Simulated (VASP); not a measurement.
Here is a VASP 6.6.1 calculation.

The input INCAR:

```
PREC = Accurate
ENCUT = 600
EDIFF = 1E-6
ISMEAR = 0
SIGMA = 0.02
LREAL = False
LASPH = True
NELM = 120
ALGO = Normal
ISIF = 2
LWAVE = False
LCHARG = False
GGA = PE
NBANDS = 19
GGA_COMPAT = False
```

The input KPOINTS:

```
regular mesh
0
Gamma
  6 6 6
```

Contents of POSCAR:

```
BaF2
1.0
    0.0000000000      3.0914533338      3.0914533338
    3.0914533338      0.0000000000      3.0914533338
    3.0914533338      3.0914533338      0.0000000000
Ba F
1 2
Direct
    0.0000000000      0.0000000000      0.0000000000
    0.2500000000      0.2500000000      0.2500000000
    0.7500000000      0.7500000000      0.7500000000
```

Potentials or basis: VASP PAW PBE potentials, release 64 (Ba_sv, F).

Run with:

```bash
$ cat potpaw_PBE.64/Ba_sv/POTCAR potpaw_PBE.64/F/POTCAR > POTCAR
$ mpirun -np 1 vasp_std > vasp.out
```

Q: What does it give for the band gap on the k mesh?

A: 6.81 eV, indirect (least direct gap 6.88 eV).

Q: Estimate the pressure.

A: 2.8 GPa.

Caveat: spin-orbit coupling is left out, which moves the levels of the heavy elements. A k mesh can miss the band edges.

Time and hardware: the PBE single point behind this (3 atoms in its input) needed 13 s of wall time on one MPI rank of Intel Xeon 6975P-C (Granite Rapids). The host was shared, so the time is rough.
